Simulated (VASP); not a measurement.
# MgI2 in VASP: single point with PBEsol+D3(BJ)

Aim: the single point of MgI2 with PBEsol+D3(BJ).

Everything below comes from runs of VASP 6.6.1. Logs are shortened: lines on timing, memory, paths and dates and some standing lists are left out, and cuts for length are marked.

## 1. The cell of the first run

The cell holds a slab with vacuum, 3 atoms: a = 4.010 Å, b = 4.010 Å, c = 26.960 Å, α = 90.00°, β = 90.00°, γ = 120.00°.

## 2. Single point, PBEsol+D3(BJ)

Input file INCAR:

```
PREC = Accurate ; ENCUT = 520
EDIFF = 1E-6 ; ISMEAR = 0
SIGMA = 0.04 ; LREAL = False
LASPH = True ; NELM = 120
ALGO = Normal ; ISIF = 2
LWAVE = False ; LCHARG = True
LDIPOL = True ; IDIPOL = 3
DIPOL = 0.5 0.5 0.345 ; GGA = PS
IVDW = 12 ; LELF = True
LVHAR = True ; LVACPOTAV = True
NBANDS = 15 ; GGA_COMPAT = False
NELMDL = -8
```

Input file KPOINTS:

```
regular mesh
0
Gamma
  12 12 1
```

Input file POSCAR:

```
MgI2
1.0
    4.0101629521      0.0000000000      0.0000000000
   -2.0050814760      3.4729029898      0.0000000000
    0.0000000000      0.0000000000     26.9600000000
I Mg
2 1
Direct
    0.3333333333      0.6666666667      0.2822682140
    0.6666666667      0.3333333333      0.4080052392
    0.0000000000      0.0000000000      0.3452270615
```

Potentials or basis: VASP PAW PBE potentials, release 64 (I, Mg).

On the command line:

```
$ cat potpaw_PBE.64/I/POTCAR potpaw_PBE.64/Mg/POTCAR > POTCAR
$ mpirun -np 1 vasp_std > vasp.out
```

OUTCAR:

```text
PREC = Accurate
   ENCUT = 520
   EDIFF = 1E-6
   ISMEAR = 0
   LREAL = False
   LASPH = True
   NELM = 120
   ISIF = 2
   GGA = PS
   IVDW = 12
   NELMDL = -8
 IVDW          = 12

 ion  position               nearest neighbor table
   1  0.333  0.667  0.282-   3 2.87   3 2.87   3 2.87
   2  0.667  0.333  0.408-   3 2.87   3 2.87   3 2.87
   3  0.000  0.000  0.345-   2 2.87   2 2.87   2 2.87   1 2.87   1 2.87   1 2.87

  LATTYP: Found a hexagonal cell.
 ALAT       =     4.0101629521
 C/A-ratio  =     6.7229188245

  Lattice vectors:

 A1 = (   4.0101629521,   0.0000000000,   0.0000000000)
 A2 = (  -2.0050814760,   3.4729029898,   0.0000000000)
 A3 = (   0.0000000000,   0.0000000000,  26.9600000000)

Analysis of symmetry for initial positions (statically):
=====================================================================
 Subroutine PRICEL returns:
 Original cell was already a primitive cell.

 Routine SETGRP: Setting up the symmetry group for a
 hexagonal supercell.

 Subroutine GETGRP returns: Found  6 space group operations
 (whereof  6 operations were pure point group operations)
 out of a pool of 24 trial point group operations.

The static configuration has the point symmetry C_3v.

Analysis of symmetry for dynamics (positions and initial velocities):
=====================================================================
 Subroutine PRICEL returns:
 Original cell was already a primitive cell.

 Routine SETGRP: Setting up the symmetry group for a
 hexagonal supercell.

 Subroutine GETGRP returns: Found  6 space group operations
 (whereof  6 operations were pure point group operations)
 out of a pool of 24 trial point group operations.

The dynamic configuration has the point symmetry C_3v.

 Subroutine INISYM returns: Found  6 space group operations
 (whereof  6 operations are pure point group operations),
 and found     1 'primitive' translations

----------------------------------------------------------------------------------------

                                     Primitive cell

  volume of cell :     375.4694

  direct lattice vectors                    reciprocal lattice vectors
     4.010162952  0.000000000  0.000000000     0.249366425  0.143971773  0.000000000
    -2.005081476  3.472902990  0.000000000     0.000000000  0.287943545  0.000000000
     0.000000000  0.000000000 26.960000000     0.000000000  0.000000000  0.037091988

  length of vectors
     4.010162952  4.010162952 26.960000000     0.287943545  0.287943545  0.037091988

  position of ions in fractional coordinates (direct lattice)
     0.333333333  0.666666667  0.282268214
     0.666666667  0.333333333  0.408005239
     0.000000000  0.000000000  0.345227061

  ion indices of the primitive-cell ions
   primitive index   ion index
                 1           1
                 2           2
                 3           3

----------------------------------------------------------------------------------------

 KPOINTS: regular mesh

Automatic generation of k-mesh.
 Grid dimensions read from file:
 generate k-points for:   12   12    1

 Generating k-lattice:

  Cartesian coordinates                     Fractional coordinates (reciprocal lattice)
     0.020780535  0.011997648  0.000000000     0.083333333  0.000000000  0.000000000
     0.000000000  0.023995295  0.000000000     0.000000000  0.083333333  0.000000000
     0.000000000  0.000000000  0.037091988     0.000000000  0.000000000  1.000000000

  Length of vectors
     0.023995295  0.023995295  0.037091988

  Shift w.r.t. Gamma in fractional coordinates (k-lattice)
     0.000000000  0.000000000  0.000000000

 Subroutine IBZKPT returns following result:
 ===========================================

 Found     19 irreducible k-points:

 Following reciprocal coordinates:
            Coordinates               Weight
  0.000000  0.000000  0.000000      1.000000
  0.083333  0.000000  0.000000      6.000000
  0.166667  0.000000  0.000000      6.000000
  0.250000 -0.000000  0.000000      6.000000
  0.333333 -0.000000  0.000000      6.000000
  0.416667 -0.000000  0.000000      6.000000
[... 11 lines left out ...]
  0.333333  0.250000  0.000000     12.000000
  0.333333  0.333333  0.000000      2.000000
   k-points           NKPTS =     19   k-points in BZ     NKDIM =     19   number of bands    NBANDS=     15
   number of dos      NEDOS =    301   number of ions     NIONS =      3
   total plane-waves  NPLWV = 189000
   dimension x,y,z NGX =    30 NGY =   30 NGZ =  210
   dimension x,y,z NGXF=    60 NGYF=   60 NGZF=  420
   ions per type =               2   1
   NGX,Y,Z   is equivalent  to a cutoff of  12.44, 12.44, 12.95 a.u.
   NGXF,Y,Z  is equivalent  to a cutoff of  24.87, 24.87, 25.90 a.u.
 SYSTEM =  unknown system
   PREC   = accura    normal or accurate (medium, high low for compatibility)
   ISTART =      0    job   : 0-new  1-cont  2-samecut
   ICHARG =      2    charge: 1-file 2-atom 10-const
   ISPIN  =      1    spin polarized calculation?
   LNONCOLLINEAR =      F non collinear calculations
   LSORBIT =      F    spin-orbit coupling
   LASPH  =      T    aspherical Exc in radial PAW
   ENCUT  =  520.0 eV  38.22 Ry    6.18 a.u.   7.46  7.46 50.13*2*pi/ulx,y,z
   NELM   =    120;   NELMIN=  2; NELMDL= -8     # of ELM steps
   EDIFF  = 0.1E-05   stopping-criterion for ELM
   LREAL  =      F    real-space projection
   EDIFFG = 0.1E-04   stopping-criterion for IOM
   NSW    =      0    number of steps for IOM
   IBRION =     -1    ionic relax: 0-MD 1-quasi-New 2-CG
   NFREE  =      0    steps in history (QN), initial steepest desc. (CG)
   ISIF   =      2    stress and relaxation
   ISYM   =      2    0-nonsym 1-usesym 2-fastsym
   POTIM  = 0.5000    time-step for ionic-motion
   TEBEG  =    0.0;   TEEND  =   0.0 temperature during run
   PSTRESS=    0.0 pullay stress
   NELECT =      16.0000    total number of electrons
   NUPDOWN=      -1.0000    fix difference up-down
   EMIN   =  10.00;   EMAX   =-10.00  energy-range for DOS
   EFERMI =   0.00;   METHOD = LEGACY
   ISMEAR =     0;   SIGMA  =   0.04  broadening in eV -4-tet -1-fermi 0-gaus
   EFERMI_NEDOS =   21; number of points for ismear=-14 and -15
   IALGO  =     38    algorithm
   IMIX   =      4    mixing-type and parameters
     AMIX     =   0.40;   BMIX     =  1.00
     AMIX_MAG =   1.60;   BMIX_MAG =  1.00
  volume/ion in A,a.u.               =     125.16       844.60
  Fermi-wavevector in a.u.,A,eV,Ry     =   0.571816  1.080576  4.448752  0.326974
  Thomas-Fermi vector in A             =   1.612435
   LORBIT       =      0    0 simple, 1 ext, 2 COOP (PROOUT), +10 PAW based schemes
   GGA     = PS    functional components
   LHFCALC =     F    Hartree Fock is set to
   AEXX    =    0.0000 exact exchange contribution
   IVDW    =    12    specifies the selected vdW correction
   LEPSILON=     F    determine dielectric tensor
   LRPA    =     F    only Hartree local field effects (RPA)
 non-spin polarized calculation
 Gauss-broadening in eV      SIGMA  =   0.04
  energy-cutoff  :      520.00
  volume of cell :      375.47
 maximum number of plane-waves:     10173
 NGX is ok and might be reduce to    30
   NGX = 15   NGY = 15   NGZ =101

 number of electron      16.0000000 magnetization

 dipolmoment           0.000000      0.000000     -0.000957 electrons x Angstroem

 Free energy of the ion-electron system (eV)
  ---------------------------------------------------
  ext. energy  EPLUGINS =         0.00000000
  ---------------------------------------------------
  free energy    TOTEN  =        -8.36812511 eV

  energy without entropy =       -8.36812511  energy(sigma->0) =       -8.36812511

 E-fermi :  -3.6325     XC(G=0):  -2.5319

 val. band max:       -3.8222163360   @ k =   0.0000   0.0000   0.0000
 cond. band min:      -0.3001497887   @ k =   0.5000  -0.0000   0.0000
 fundamental gap:      3.5220665472
 Fermi energy:        -3.6325109240

 k-point     1 :       0.0000    0.0000    0.0000
  band No.  band energies     occupation
      1     -16.1513      2.00000
      2     -15.5980      2.00000
      3      -7.3362      2.00000
      4      -4.9074      2.00000
      5      -4.1051      2.00000
      6      -4.1051      2.00000
      7      -3.8222      2.00000
      8      -3.8222      2.00000
      9       0.3302      0.00000
     10       1.0647      0.00000
     11       1.9896      0.00000
     12       2.0505      0.00000
     13       2.4580      0.00000
     14       2.9181      0.00000
     15       2.9900      0.00000

 k-point     2 :       0.0833    0.0000    0.0000
  band No.  band energies     occupation
      1     -16.1085      2.00000
      2     -15.5680      2.00000
      3      -7.2930      2.00000
      4      -4.9255      2.00000
      5      -4.4245      2.00000
      6      -4.2066      2.00000
      7      -4.1257      2.00000
      8      -3.8507      2.00000
      9       0.6041      0.00000
     10       1.4056      0.00000
     11       2.0359      0.00000
     12       2.0764      0.00000
     13       2.4915      0.00000
     14       2.8724      0.00000
     15       2.9768      0.00000
[... 275 lines left out ...]
      3      -7.4320      2.00000
      4      -6.8297      2.00000
      5      -6.4060      2.00000
      6      -5.9146      2.00000
      7      -5.0665      2.00000
      8      -4.7841      2.00000
      9       0.4711      0.00000
     10       2.0803      0.00000
     11       2.4416      0.00000
     12       3.4600      0.00000
     13       3.8420      0.00000
     14       4.4641      0.00000
     15       4.6161      0.00000

 k-point    19 :       0.3333    0.3333    0.0000
  band No.  band energies     occupation
      1     -15.1722      2.00000
      2     -15.1561      2.00000
      3      -7.3294      2.00000
      4      -6.6777      2.00000
      5      -6.6663      2.00000
      6      -6.2032      2.00000
      7      -4.9262      2.00000
      8      -4.9205      2.00000
      9       0.4637      0.00000
     10       2.2482      0.00000
     11       2.2544      0.00000
     12       4.0097      0.00000
     13       4.3882      0.00000
     14       4.6319      0.00000
     15       4.6440      0.00000

------------------------ aborting loop because EDIFF is reached ----------------------------------------

 Edisp (eV)   -0.61557

 E8    (eV) :    -0.4242

  FORCE on cell =-STRESS in cart. coord.  units (eV):
  Direction    XX          YY          ZZ          XY          YZ          ZX
  --------------------------------------------------------------------------------------
  -------------------------------------------------------------------------------------
  Total       0.62872     0.62872     0.10321     0.00000     0.00000    -0.00000
  in kB       2.68284     2.68284     0.44042     0.00000     0.00000    -0.00000
  external pressure =        1.94 kB  Pullay stress =        0.00 kB

 VOLUME and BASIS-vectors are now :
 -----------------------------------------------------------------------------
  energy-cutoff  :      520.00
  volume of cell :      375.47
      direct lattice vectors                 reciprocal lattice vectors
     4.010162952  0.000000000  0.000000000     0.249366425  0.143971773  0.000000000
    -2.005081476  3.472902990  0.000000000     0.000000000  0.287943545  0.000000000
     0.000000000  0.000000000 26.960000000     0.000000000  0.000000000  0.037091988

 POSITION                                       TOTAL-FORCE (eV/Angst)
 -----------------------------------------------------------------------------------
     -0.00000      2.31527      7.60995         0.000000     -0.000000     -0.022098
      2.00508      1.15763     10.99982        -0.000000     -0.000000      0.041313
      0.00000      0.00000      9.30732        -0.000000      0.000000     -0.019215
 -----------------------------------------------------------------------------------
    total drift:                               -0.000000     -0.000000     -0.000028

  FREE ENERGIE OF THE ION-ELECTRON SYSTEM (eV)
  ---------------------------------------------------
  free  energy   TOTEN  =        -8.9836989339 eV

  energy  without entropy=       -8.9836989339  energy(sigma->0) =       -8.98369893

 vacuum level on the upper side and lower side of the slab         2.301         2.314
```

Wall time 5.2 min (1 thread of Intel Xeon 8481C, shared host); peak memory 0.51 GiB.

Results:

* Free energy: -8.9837 eV
* Largest force: 0.041 eV/Å
* Band gap on the k mesh: 3.52 eV (least direct gap 4.13 eV)
* Dispersion energy per atom: -0.205 eV

Forces on the atoms (eV/Å):
```
I    0.000  0.000 -0.022
I    0.000  0.000  0.041
Mg   0.000  0.000 -0.019
```

Levels at points of the mesh, in eV from the valence-band top:
| k point | band 6 | band 7 | band 8 | band 9 | band 10 | band 11 |
| --- | --- | --- | --- | --- | --- | --- |
| (0.00, 0.00, 0.00) | -0.28 | 0.00 | 0.00 | 4.15 | 4.89 | 5.81 |
| (0.50, 0.00, 0.00) | -1.30 | -1.04 | -0.61 | 3.52 | 5.19 | 5.23 |

Caveat: the PAW data sets were made with another functional, which shifts forces and pressure a little; spin-orbit coupling is left out, which moves the levels of the heavy elements.
